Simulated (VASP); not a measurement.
# InHRh (P4/mmm) in VASP: single point with PBE

Aim: the single point of InHRh with PBE.

Program: VASP 6.6.1. These are calculated values, not measurements. Logs are shortened: lines on timing, memory, paths and dates and some standing lists are left out, and cuts for length are marked.

### Step 1. The cell of the first run

Symmetry: P4/mmm, No. 123, tetragonal system. The conventional cell has a = 3.767 Å, b = 3.767 Å, c = 3.780 Å, α = 90.00°, β = 90.00°, γ = 90.00°. Within 2.5 Å of In (site symmetry 4/mmm) lie 2 H at 1.89 Å. Within 2.5 Å of H (site symmetry 4/mmm) lie 2 In at 1.89 Å. Rh (site symmetry 4/mmm) has 4 In at 2.66 Å and 8 H at 3.27 Å within 3.5 Å.

The cell was generated, and may not be a known phase.

### Step 2. Single point, PBE

Input file INCAR:

```
PREC = Accurate
ENCUT = 500
EDIFF = 1E-6
ISMEAR = 0
SIGMA = 0.1
LREAL = F
LASPH = T
NELM = 120
ALGO = Normal
ISIF = 2
LWAVE = F
LCHARG = T
GGA = PE
LELF = T
LVHAR = T
NBANDS = 22
GGA_COMPAT = F
```

Input file KPOINTS:

```
Automatic mesh
0
Gamma
  6 6 6
```

Input file POSCAR:

```
InHRh
1.0
    3.7674883598      0.0000000000      0.0000000000
    0.0000000000      3.7674883598      0.0000000000
    0.0000000000      0.0000000000      3.7797339029
In H Rh
1 1 1
Direct
    0.5000000000      0.5000000000      0.0000000000
    0.5000000000      0.5000000000      0.5000000000
    0.0000000000      0.0000000000      0.0000000000
```

Potentials or basis: VASP PAW PBE potentials, release 64 (In_d, H, Rh_pv).

On the command line:

```console
$ cat potpaw_PBE.64/In_d/POTCAR potpaw_PBE.64/H/POTCAR potpaw_PBE.64/Rh_pv/POTCAR > POTCAR
$ mpirun -np 1 vasp_std > vasp.out
```

OUTCAR:

```text
PREC = Accurate
   ENCUT = 500
   EDIFF = 1E-6
   ISMEAR = 0
   LREAL = F
   LASPH = T
   NELM = 120
   ISIF = 2
   GGA = PE

 ion  position               nearest neighbor table
   1  0.500  0.500  0.000-   2 1.89   2 1.89   3 2.66   3 2.66   3 2.66   3 2.66
   2  0.500  0.500  0.500-   1 1.89   1 1.89
   3  0.000  0.000  0.000-   1 2.66   1 2.66   1 2.66   1 2.66

  LATTYP: Found a simple tetragonal cell.
 ALAT       =     3.7674883598
 C/A-ratio  =     1.0032503201

  Lattice vectors:

 A1 = (   3.7674883598,   0.0000000000,   0.0000000000)
 A2 = (   0.0000000000,   3.7674883598,   0.0000000000)
 A3 = (   0.0000000000,   0.0000000000,   3.7797339029)

Analysis of symmetry for initial positions (statically):
=====================================================================
 Subroutine PRICEL returns:
 Original cell was already a primitive cell.

 Routine SETGRP: Setting up the symmetry group for a
 simple tetragonal supercell.

 Subroutine GETGRP returns: Found 16 space group operations
 (whereof 16 operations were pure point group operations)
 out of a pool of 16 trial point group operations.

The static configuration has the point symmetry D_4h.

Analysis of symmetry for dynamics (positions and initial velocities):
=====================================================================
 Subroutine PRICEL returns:
 Original cell was already a primitive cell.

 Routine SETGRP: Setting up the symmetry group for a
 simple tetragonal supercell.

 Subroutine GETGRP returns: Found 16 space group operations
 (whereof 16 operations were pure point group operations)
 out of a pool of 16 trial point group operations.

The dynamic configuration has the point symmetry D_4h.

 Subroutine INISYM returns: Found 16 space group operations
 (whereof 16 operations are pure point group operations),
 and found     1 'primitive' translations

----------------------------------------------------------------------------------------

                                     Primitive cell

  volume of cell :      53.6494

  direct lattice vectors                    reciprocal lattice vectors
     3.767488360  0.000000000  0.000000000     0.265428823  0.000000000  0.000000000
     0.000000000  3.767488360  0.000000000     0.000000000  0.265428823  0.000000000
     0.000000000  0.000000000  3.779733903     0.000000000  0.000000000  0.264568889

  length of vectors
     3.767488360  3.767488360  3.779733903     0.265428823  0.265428823  0.264568889

  position of ions in fractional coordinates (direct lattice)
     0.500000000  0.500000000  0.000000000
     0.500000000  0.500000000  0.500000000
     0.000000000  0.000000000  0.000000000

  ion indices of the primitive-cell ions
   primitive index   ion index
                 1           1
                 2           2
                 3           3

----------------------------------------------------------------------------------------

 KPOINTS: Automatic mesh

Automatic generation of k-mesh.
 Grid dimensions read from file:
 generate k-points for:    6    6    6

 Generating k-lattice:

  Cartesian coordinates                     Fractional coordinates (reciprocal lattice)
     0.044238137  0.000000000  0.000000000     0.166666667  0.000000000  0.000000000
     0.000000000  0.044238137  0.000000000     0.000000000  0.166666667  0.000000000
     0.000000000  0.000000000  0.044094815     0.000000000  0.000000000  0.166666667

  Length of vectors
     0.044238137  0.044238137  0.044094815

  Shift w.r.t. Gamma in fractional coordinates (k-lattice)
     0.000000000  0.000000000  0.000000000

 Subroutine IBZKPT returns following result:
 ===========================================

 Found     40 irreducible k-points:

 Following reciprocal coordinates:
            Coordinates               Weight
  0.000000  0.000000  0.000000      1.000000
  0.166667  0.000000  0.000000      4.000000
  0.333333  0.000000  0.000000      4.000000
  0.500000  0.000000  0.000000      2.000000
  0.166667  0.166667  0.000000      4.000000
  0.333333  0.166667  0.000000      8.000000
[... 16 lines left out ...]
  0.333333  0.000000  0.333333      8.000000
  0.500000  0.000000  0.333333      4.000000
 [... further k-points ...]
   k-points           NKPTS =     40   k-points in BZ     NKDIM =     40   number of bands    NBANDS=     22
   number of dos      NEDOS =    301   number of ions     NIONS =      3
   total plane-waves  NPLWV =  21952
   dimension x,y,z NGX =    28 NGY =   28 NGZ =   28
   dimension x,y,z NGXF=    56 NGYF=   56 NGZF=   56
   ions per type =               1   1   1
   NGX,Y,Z   is equivalent  to a cutoff of  12.36, 12.36, 12.32 a.u.
   NGXF,Y,Z  is equivalent  to a cutoff of  24.71, 24.71, 24.63 a.u.
 SYSTEM =  unknown system
   PREC   = accura    normal or accurate (medium, high low for compatibility)
   ISTART =      0    job   : 0-new  1-cont  2-samecut
   ICHARG =      2    charge: 1-file 2-atom 10-const
   ISPIN  =      1    spin polarized calculation?
   LNONCOLLINEAR =      F non collinear calculations
   LSORBIT =      F    spin-orbit coupling
   LASPH  =      T    aspherical Exc in radial PAW
   ENCUT  =  500.0 eV  36.75 Ry    6.06 a.u.   6.87  6.87  6.89*2*pi/ulx,y,z
   NELM   =    120;   NELMIN=  2; NELMDL= -5     # of ELM steps
   EDIFF  = 0.1E-05   stopping-criterion for ELM
   LREAL  =      F    real-space projection
   EDIFFG = 0.1E-04   stopping-criterion for IOM
   NSW    =      0    number of steps for IOM
   IBRION =     -1    ionic relax: 0-MD 1-quasi-New 2-CG
   NFREE  =      0    steps in history (QN), initial steepest desc. (CG)
   ISIF   =      2    stress and relaxation
   ISYM   =      2    0-nonsym 1-usesym 2-fastsym
   POTIM  = 0.5000    time-step for ionic-motion
   TEBEG  =    0.0;   TEEND  =   0.0 temperature during run
   PSTRESS=    0.0 pullay stress
   NELECT =      29.0000    total number of electrons
   NUPDOWN=      -1.0000    fix difference up-down
   EMIN   =  10.00;   EMAX   =-10.00  energy-range for DOS
   EFERMI =   0.00;   METHOD = LEGACY
   ISMEAR =     0;   SIGMA  =   0.10  broadening in eV -4-tet -1-fermi 0-gaus
   EFERMI_NEDOS =   21; number of points for ismear=-14 and -15
   IALGO  =     38    algorithm
   IMIX   =      4    mixing-type and parameters
     AMIX     =   0.40;   BMIX     =  1.00
     AMIX_MAG =   1.60;   BMIX_MAG =  1.00
  volume/ion in A,a.u.               =      17.88       120.68
  Fermi-wavevector in a.u.,A,eV,Ry     =   1.333580  2.520101 24.197093  1.778436
  Thomas-Fermi vector in A             =   2.462428
   LORBIT       =      0    0 simple, 1 ext, 2 COOP (PROOUT), +10 PAW based schemes
   GGA     = PE    functional components
   LHFCALC =     F    Hartree Fock is set to
   AEXX    =    0.0000 exact exchange contribution
   IVDW    =     0    specifies the selected vdW correction
   LEPSILON=     F    determine dielectric tensor
   LRPA    =     F    only Hartree local field effects (RPA)
 non-spin polarized calculation
 Gauss-broadening in eV      SIGMA  =   0.10
  energy-cutoff  :      500.00
  volume of cell :       53.65
 maximum number of plane-waves:      1388
 NGX is ok and might be reduce to    28

 number of electron      29.0000001 magnetization

 Free energy of the ion-electron system (eV)
  ---------------------------------------------------
  ext. energy  EPLUGINS =         0.00000000
  ---------------------------------------------------
  free energy    TOTEN  =       -10.74111620 eV

  energy without entropy =      -10.71976668  energy(sigma->0) =      -10.73044144

 E-fermi :   5.0604     XC(G=0): -10.1271

 val. band max:        5.0453053366   @ k =   0.3333   0.1667   0.3333
 cond. band min:       5.0747960189   @ k =   0.5000   0.3333   0.1667
 fundamental gap:      0.0294906823
 Fermi energy:         5.0604075522

 k-point     1 :       0.0000    0.0000    0.0000
  band No.  band energies     occupation
      1     -39.9776      2.00000
      2     -39.9776      2.00000
      3     -39.7176      2.00000
      4      -9.1871      2.00000
      5      -8.8880      2.00000
      6      -8.8414      2.00000
[... 14 lines left out ...]
     21      19.4445      0.00000
     22      19.4637      0.00000

 k-point     2 :       0.1667    0.0000    0.0000
  band No.  band energies     occupation
      1     -39.9802      2.00000
      2     -39.9779      2.00000
      3     -39.7175      2.00000
      4      -9.1743      2.00000
      5      -8.8646      2.00000
      6      -8.8077      2.00000
[... 14 lines left out ...]
     21      17.9484      0.00000
     22      18.3241      0.00000

 k-point     3 :       0.3333    0.0000    0.0000
  band No.  band energies     occupation
      1     -39.9853      2.00000
      2     -39.9784      2.00000
      3     -39.7172      2.00000
      4      -9.1502      2.00000
      5      -8.8172      2.00000
      6      -8.7385      2.00000
[... 14 lines left out ...]
     21      16.2181      0.00000
     22      16.5458      0.00000

 k-point     4 :       0.5000    0.0000    0.0000
  band No.  band energies     occupation
      1     -39.9879      2.00000
      2     -39.9787      2.00000
      3     -39.7171      2.00000
      4      -9.1388      2.00000
      5      -8.7931      2.00000
      6      -8.7112      2.00000
[... 14 lines left out ...]
     21      14.4032      0.00000
     22      16.0308      0.00000

 k-point     5 :       0.1667    0.1667    0.0000
  band No.  band energies     occupation
      1     -39.9809      2.00000
      2     -39.9796      2.00000
      3     -39.7174      2.00000
      4      -9.1657      2.00000
      5      -8.8537      2.00000
      6      -8.7761      2.00000
[... 14 lines left out ...]
     21      16.2635      0.00000
     22      17.4810      0.00000

 k-point     6 :       0.3333    0.1667    0.0000
  band No.  band energies     occupation
      1     -39.9850      2.00000
      2     -39.9803      2.00000
      3     -39.7171      2.00000
      4      -9.1474      2.00000
      5      -8.8336      2.00000
      6      -8.7114      2.00000
[... 14 lines left out ...]
     21      15.9699      0.00000
     22      16.4967      0.00000

 k-point     7 :       0.5000    0.1667    0.0000
  band No.  band energies     occupation
      1     -39.9873      2.00000
      2     -39.9804      2.00000
      3     -39.7170      2.00000
      4      -9.1378      2.00000
      5      -8.8244      2.00000
      6      -8.7133      2.00000
[... 324 lines left out ...]
      6      -8.7326      2.00000
[... 14 lines left out ...]
     21      14.8339      0.00000
     22      14.9534      0.00000

 k-point    21 :       0.0000    0.0000    0.3333
  band No.  band energies     occupation
      1     -39.9773      2.00000
      2     -39.9773      2.00000
      3     -39.7226      2.00000
      4      -8.9536      2.00000
      5      -8.8854      2.00000
      6      -8.8363      2.00000
[... 14 lines left out ...]
     21      16.6742      0.00000
     22      16.6742      0.00000

 k-point    22 :       0.1667    0.0000    0.3333
  band No.  band energies     occupation
      1     -39.9798      2.00000
      2     -39.9775      2.00000
      3     -39.7225      2.00000
      4      -8.9369      2.00000
      5      -8.8619      2.00000
      6      -8.8021      2.00000
[... 14 lines left out ...]
     21      16.7965      0.00000
     22      17.0096      0.00000

 k-point    23 :       0.3333    0.0000    0.3333
  band No.  band energies     occupation
      1     -39.9850      2.00000
      2     -39.9781      2.00000
      3     -39.7222      2.00000
      4      -8.9082      2.00000
      5      -8.8143      2.00000
      6      -8.7406      2.00000
[... 14 lines left out ...]
     21      16.9358      0.00000
     22      17.5062      0.00000

 k-point    24 :       0.5000    0.0000    0.3333
  band No.  band energies     occupation
      1     -39.9875      2.00000
      2     -39.9784      2.00000
      3     -39.7220      2.00000
      4      -8.8953      2.00000
      5      -8.7901      2.00000
      6      -8.7500      2.00000
[... 14 lines left out ...]
     21      16.9163      0.00000
     22      16.9717      0.00000

 [... further k-points ...]

------------------------ aborting loop because EDIFF is reached ----------------------------------------

  FORCE on cell =-STRESS in cart. coord.  units (eV):
  Direction    XX          YY          ZZ          XY          YZ          ZX
  --------------------------------------------------------------------------------------
  -------------------------------------------------------------------------------------
  Total        0.0109940      0.0109940      0.0220302      0.0000000      0.0000000      0.0000000
  in kB        0.3283243      0.3283243      0.6579048      0.0000000      0.0000000      0.0000000
  external PRESSURE =       0.4381845 kB  Pullay stress =       0.0000000 kB

 VOLUME and BASIS-vectors are now :
 -----------------------------------------------------------------------------
  energy-cutoff  :      500.00
  volume of cell :       53.65
      direct lattice vectors                 reciprocal lattice vectors
     3.767488360  0.000000000  0.000000000     0.265428823  0.000000000  0.000000000
     0.000000000  3.767488360  0.000000000     0.000000000  0.265428823  0.000000000
     0.000000000  0.000000000  3.779733903     0.000000000  0.000000000  0.264568889

 POSITION                                       TOTAL-FORCE (eV/Angst)
 -----------------------------------------------------------------------------------
      1.88374      1.88374      0.00000         0.000000      0.000000      0.000000
      1.88374      1.88374      1.88987         0.000000      0.000000      0.000000
      0.00000      0.00000      0.00000         0.000000      0.000000      0.000000
 -----------------------------------------------------------------------------------
    total drift:                                0.000000      0.000000     -0.000000

  FREE ENERGIE OF THE ION-ELECTRON SYSTEM (eV)
  ---------------------------------------------------
  free  energy   TOTEN  =       -10.7411162012 eV

  energy  without entropy=      -10.7197666799  energy(sigma->0) =      -10.73044144
```

Wall time 25 s (1 thread of Intel Xeon 8481C, shared host); peak memory 0.19 GiB.

Results:

```yaml
Free_energy: -10.7411 eV
Pressure: 0.0 GPa
Band_gap_on_the_k_mesh: zero (an odd number of electrons rules out a gap without spin polarisation)
```

Caveat: spin-orbit coupling is left out, which moves the levels of the heavy elements.

The gap in the log of VASP goes by the Fermi energy; the results here count the filled bands.